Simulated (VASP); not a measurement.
# WC (P-6m2) in VASP: single point with r2SCAN

Aim: the single point of WC with r2SCAN.

Everything below comes from runs of VASP 6.6.1. Logs are shortened: lines on timing, memory, paths and dates and some standing lists are left out, and cuts for length are marked.

## (1) The cell of the first run

The structure is hexagonal, space group P-6m2 (No. 187). The conventional cell has a = 2.912 Å, b = 2.912 Å, c = 2.836 Å, α = 90.00°, β = 90.00°, γ = 120.00°. W (site symmetry -6m2) has 6 C at 2.20 Å and 8 W at 2.84 to 2.91 Å within 3.0 Å. C (site symmetry -6m2) has 6 W at 2.20 Å and 8 C at 2.84 to 2.91 Å within 3.0 Å.

## (2) Single point, r2SCAN

Input file POSCAR:

```
WC
1.0
    2.9124876600     -0.0000002883      0.0000000000
   -1.4562435804      2.5222884459      0.0000000000
    0.0000000000      0.0000000000      2.8357939392
W C
1 1
Direct
    0.0000000000      0.0000000000      0.0000000000
    0.6666666667      0.3333333333      0.5000000000
```

Input file INCAR.step1:

```
SYSTEM = WC
PREC = Accurate
ENCUT = 660
ISMEAR = 0
SIGMA = 0.1
LREAL = .False.
LASPH = .True.
NELM = 120
NBANDS = 16
GGA = PE
ALGO = Normal
EDIFF = 1E-5
LWAVE = .True.
LCHARG = .False.
GGA_COMPAT = .False.
```

Input file INCAR.step2:

```
SYSTEM = WC
PREC = Accurate
ENCUT = 660
EDIFF = 1E-6
ISMEAR = 0
SIGMA = 0.1
LREAL = .False.
LASPH = .True.
NELM = 120
ALGO = Normal
ISIF = 2
LWAVE = .False.
LCHARG = .False.
METAGGA = R2SCAN
LMIXTAU = .True.
NBANDS = 16
ISTART = 1
GGA_COMPAT = .False.
```

Input file KPOINTS:

```
Automatic mesh
0
Gamma
  21 21 20
  0 0 0
```

Potentials or basis: VASP PAW PBE potentials, release 64 (W_sv, C).

Run with:

```bash
> cat potpaw_PBE.64/W_sv/POTCAR potpaw_PBE.64/C/POTCAR > POTCAR
> cp INCAR.step1 INCAR
> mpirun -np 1 vasp_std > vasp.out
> cp INCAR.step2 INCAR
> mpirun -np 1 vasp_std > vasp.out
```

OUTCAR:

```text
SYSTEM = WC
   PREC = Accurate
   ENCUT = 660
   EDIFF = 1E-6
   ISMEAR = 0
   LREAL = .False.
   LASPH = .True.
   NELM = 120
   ISIF = 2
   METAGGA = R2SCAN
   ISTART = 1

 ion  position               nearest neighbor table
   1  0.000  0.000  0.000-   2 2.20   2 2.20   2 2.20   2 2.20   2 2.20   2 2.20
   2  0.667  0.333  0.500-   1 2.20   1 2.20   1 2.20   1 2.20   1 2.20   1 2.20

  LATTYP: Found a hexagonal cell.
 ALAT       =     2.9124876600
 C/A-ratio  =     0.9736672804

  Lattice vectors:

 A1 = (   2.9124876600,  -0.0000002883,   0.0000000000)
 A2 = (  -1.4562435804,   2.5222884459,   0.0000000000)
 A3 = (   0.0000000000,   0.0000000000,   2.8357939392)

Analysis of symmetry for initial positions (statically):
=====================================================================
 Subroutine PRICEL returns:
 Original cell was already a primitive cell.

 Routine SETGRP: Setting up the symmetry group for a
 hexagonal supercell.

 Subroutine GETGRP returns: Found 12 space group operations
 (whereof 12 operations were pure point group operations)
 out of a pool of 24 trial point group operations.

The static configuration has the point symmetry D_3h.

Analysis of symmetry for dynamics (positions and initial velocities):
=====================================================================
 Subroutine PRICEL returns:
 Original cell was already a primitive cell.

 Routine SETGRP: Setting up the symmetry group for a
 hexagonal supercell.

 Subroutine GETGRP returns: Found 12 space group operations
 (whereof 12 operations were pure point group operations)
 out of a pool of 24 trial point group operations.

The dynamic configuration has the point symmetry D_3h.

 Subroutine INISYM returns: Found 12 space group operations
 (whereof 12 operations are pure point group operations),
 and found     1 'primitive' translations

----------------------------------------------------------------------------------------

                                     Primitive cell

  volume of cell :      20.8321

  direct lattice vectors                    reciprocal lattice vectors
     2.912487660 -0.000000288  0.000000000     0.343349114  0.198232658  0.000000000
    -1.456243580  2.522288446  0.000000000     0.000000039  0.396465384  0.000000000
     0.000000000  0.000000000  2.835793939     0.000000000  0.000000000  0.352634931

  length of vectors
     2.912487660  2.912487660  2.835793939     0.396465384  0.396465384  0.352634931

  position of ions in fractional coordinates (direct lattice)
     0.000000000  0.000000000  0.000000000
     0.666666667  0.333333333  0.500000000

  ion indices of the primitive-cell ions
   primitive index   ion index
                 1           1
                 2           2

----------------------------------------------------------------------------------------

 KPOINTS: Automatic mesh

Automatic generation of k-mesh.
 Grid dimensions read from file:
 generate k-points for:   21   21   20

 Generating k-lattice:

  Cartesian coordinates                     Fractional coordinates (reciprocal lattice)
     0.016349958  0.009439650  0.000000000     0.047619048  0.000000000  0.000000000
     0.000000002  0.018879304  0.000000000     0.000000000  0.047619048  0.000000000
     0.000000000  0.000000000  0.017631747     0.000000000  0.000000000  0.050000000

  Length of vectors
     0.018879304  0.018879304  0.017631747

  Shift w.r.t. Gamma in fractional coordinates (k-lattice)
     0.000000000  0.000000000  0.000000000

 Subroutine IBZKPT returns following result:
 ===========================================

 Found    528 irreducible k-points:

 Following reciprocal coordinates:
            Coordinates               Weight
  0.000000  0.000000  0.000000      1.000000
  0.047619  0.000000  0.000000      6.000000
  0.095238  0.000000  0.000000      6.000000
  0.142857  0.000000  0.000000      6.000000
  0.190476  0.000000  0.000000      6.000000
  0.238095  0.000000  0.000000      6.000000
[... 16 lines left out ...]
  0.142857  0.095238  0.000000     12.000000
  0.190476  0.095238  0.000000     12.000000
 [... further k-points ...]
   k-points           NKPTS =    528   k-points in BZ     NKDIM =    528   number of bands    NBANDS=     16
   number of dos      NEDOS =    301   number of ions     NIONS =      2
   total plane-waves  NPLWV =  13824
   dimension x,y,z NGX =    24 NGY =   24 NGZ =   24
   dimension x,y,z NGXF=    48 NGYF=   48 NGZF=   48
   ions per type =               1   1
   NGX,Y,Z   is equivalent  to a cutoff of  13.70, 13.70, 14.07 a.u.
   NGXF,Y,Z  is equivalent  to a cutoff of  27.40, 27.40, 28.14 a.u.
 SYSTEM =  WC
   PREC   = accura    normal or accurate (medium, high low for compatibility)
   ISTART =      1    job   : 0-new  1-cont  2-samecut
   ICHARG =      0    charge: 1-file 2-atom 10-const
   ISPIN  =      1    spin polarized calculation?
   LNONCOLLINEAR =      F non collinear calculations
   LSORBIT =      F    spin-orbit coupling
   LASPH  =      T    aspherical Exc in radial PAW
   ENCUT  =  660.0 eV  48.51 Ry    6.96 a.u.   6.10  6.10  5.94*2*pi/ulx,y,z
   NELM   =    120;   NELMIN=  2; NELMDL=  0     # of ELM steps
   EDIFF  = 0.1E-05   stopping-criterion for ELM
   LREAL  =      F    real-space projection
   EDIFFG = 0.1E-04   stopping-criterion for IOM
   NSW    =      0    number of steps for IOM
   IBRION =     -1    ionic relax: 0-MD 1-quasi-New 2-CG
   NFREE  =      0    steps in history (QN), initial steepest desc. (CG)
   ISIF   =      2    stress and relaxation
   ISYM   =      2    0-nonsym 1-usesym 2-fastsym
   POTIM  = 0.5000    time-step for ionic-motion
   TEBEG  =    0.0;   TEEND  =   0.0 temperature during run
   PSTRESS=    0.0 pullay stress
   NELECT =      18.0000    total number of electrons
   NUPDOWN=      -1.0000    fix difference up-down
   EMIN   =  10.00;   EMAX   =-10.00  energy-range for DOS
   EFERMI =   0.00;   METHOD = LEGACY
   ISMEAR =     0;   SIGMA  =   0.10  broadening in eV -4-tet -1-fermi 0-gaus
   EFERMI_NEDOS =   21; number of points for ismear=-14 and -15
   IALGO  =     38    algorithm
   IMIX   =      4    mixing-type and parameters
     AMIX     =   0.40;   BMIX     =  1.00
     AMIX_MAG =   1.60;   BMIX_MAG =  1.00
  volume/ion in A,a.u.               =      10.42        70.29
  Fermi-wavevector in a.u.,A,eV,Ry     =   1.559269  2.946592 33.080133  2.431321
  Thomas-Fermi vector in A             =   2.662652
   LORBIT       =      0    0 simple, 1 ext, 2 COOP (PROOUT), +10 PAW based schemes
   METAGGA = R2SCAN    functional components
   LHFCALC =     F    Hartree Fock is set to
   AEXX    =    0.0000 exact exchange contribution
   IVDW    =     0    specifies the selected vdW correction
   LEPSILON=     F    determine dielectric tensor
   LRPA    =     F    only Hartree local field effects (RPA)
 non-spin polarized calculation
 Gauss-broadening in eV      SIGMA  =   0.10
  energy-cutoff  :      660.00
  volume of cell :       20.83
 maximum number of plane-waves:       828
   NGX = 13   NGY = 13   NGZ = 11

 number of electron      18.0000001 magnetization

 Free energy of the ion-electron system (eV)
  ---------------------------------------------------
  ext. energy  EPLUGINS =         0.00000000
  ---------------------------------------------------
  free energy    TOTEN  =       -61.61744241 eV

  energy without entropy =      -61.61608166  energy(sigma->0) =      -61.61676204

 E-fermi :  10.9043     XC(G=0): -14.9442

 val. band max:       10.9015954209   @ k =   0.4762   0.0000   0.4000
 cond. band min:      10.9123093888   @ k =   0.0952   0.0476   0.4000
 fundamental gap:      0.0107139678
 Fermi energy:        10.9043273491

 k-point     1 :       0.0000    0.0000    0.0000
  band No.  band energies     occupation
      1     -65.0476      2.00000
      2     -28.3496      2.00000
      3     -28.2515      2.00000
      4     -28.2515      2.00000
      5      -4.3031      2.00000
      6       6.4412      2.00000
[... 8 lines left out ...]
     15      26.1460      0.00000
     16      28.4460      0.00000

 k-point     2 :       0.0476    0.0000    0.0000
  band No.  band energies     occupation
      1     -65.0462      2.00000
      2     -28.3470      2.00000
      3     -28.2715      2.00000
      4     -28.2560      2.00000
      5      -4.2417      2.00000
      6       6.4674      2.00000
[... 8 lines left out ...]
     15      25.9861      0.00000
     16      28.5795      0.00000

 k-point     3 :       0.0952    0.0000    0.0000
  band No.  band energies     occupation
      1     -65.0421      2.00000
      2     -28.3396      2.00000
      3     -28.3292      2.00000
      4     -28.2690      2.00000
      5      -4.0611      2.00000
      6       6.4846      2.00000
[... 8 lines left out ...]
     15      25.6924      0.00000
     16      28.9683      0.00000

 k-point     4 :       0.1429    0.0000    0.0000
  band No.  band energies     occupation
      1     -65.0357      2.00000
      2     -28.4186      2.00000
      3     -28.3280      2.00000
      4     -28.2894      2.00000
      5      -3.7718      2.00000
      6       6.2590      2.00000
[... 8 lines left out ...]
     15      25.4782      0.00000
     16      29.5797      0.00000
[... 324 lines left out ...]
 k-point    22 :       0.0952    0.0952    0.0000
  band No.  band energies     occupation
      1     -65.0320      2.00000
      2     -28.4635      2.00000
      3     -28.3214      2.00000
      4     -28.3061      2.00000
      5      -3.6038      2.00000
      6       6.0786      2.00000
[... 8 lines left out ...]
     15      25.4518      0.00000
     16      29.7319      0.00000

 k-point    23 :       0.1429    0.0952    0.0000
  band No.  band energies     occupation
      1     -65.0242      2.00000
      2     -28.5645      2.00000
      3     -28.3365      2.00000
      4     -28.3072      2.00000
      5      -3.2315      2.00000
      6       5.6520      2.00000
[... 8 lines left out ...]
     15      25.5123      0.00000
     16      30.1681      0.00000

 k-point    24 :       0.1905    0.0952    0.0000
  band No.  band energies     occupation
      1     -65.0153      2.00000
      2     -28.6762      2.00000
      3     -28.3710      2.00000
      4     -28.2911      2.00000
      5      -2.7901      2.00000
      6       5.1925      2.00000
[... 8 lines left out ...]
     15      25.8046      0.00000
     16      30.0912      0.00000

 [... further k-points ...]

------------------------ aborting loop because EDIFF is reached ----------------------------------------

  FORCE on cell =-STRESS in cart. coord.  units (eV):
  Direction    XX          YY          ZZ          XY          YZ          ZX
  --------------------------------------------------------------------------------------
  -------------------------------------------------------------------------------------
  Total        0.2144095      0.2144095      0.2489193     -0.0000000      0.0000000     -0.0000000
  in kB       16.4900146     16.4900146     19.1441294     -0.0000000      0.0000000     -0.0000000
  external PRESSURE =      17.3747196 kB  Pullay stress =       0.0000000 kB

 VOLUME and BASIS-vectors are now :
 -----------------------------------------------------------------------------
  energy-cutoff  :      660.00
  volume of cell :       20.83
      direct lattice vectors                 reciprocal lattice vectors
     2.912487660 -0.000000288  0.000000000     0.343349114  0.198232658  0.000000000
    -1.456243580  2.522288446  0.000000000     0.000000039  0.396465384  0.000000000
     0.000000000  0.000000000  2.835793939     0.000000000  0.000000000  0.352634931

 POSITION                                       TOTAL-FORCE (eV/Angst)
 -----------------------------------------------------------------------------------
      0.00000      0.00000      0.00000        -0.000000      0.000000      0.000000
      1.45624      0.84076      1.41790         0.000000     -0.000000      0.000000
 -----------------------------------------------------------------------------------
    total drift:                                0.000000     -0.000000      0.000000

  FREE ENERGIE OF THE ION-ELECTRON SYSTEM (eV)
  ---------------------------------------------------
  free  energy   TOTEN  =       -61.6174424074 eV

  energy  without entropy=      -61.6160816637  energy(sigma->0) =      -61.61676204
```

Wall time 14 min (1 thread of Oxide Virtual Turin-like, shared host); peak memory 0.32 GiB.

Results:

```yaml
Free_energy: -61.6174 eV
Pressure: 1.7 GPa
Band_gap_on_the_k_mesh: zero (bands 9 and 10 overlap by 1.33 eV)
```

Caveat: the PAW data sets were made with another functional, which shifts forces and pressure a little; spin-orbit coupling is left out, which moves the levels of the heavy elements.
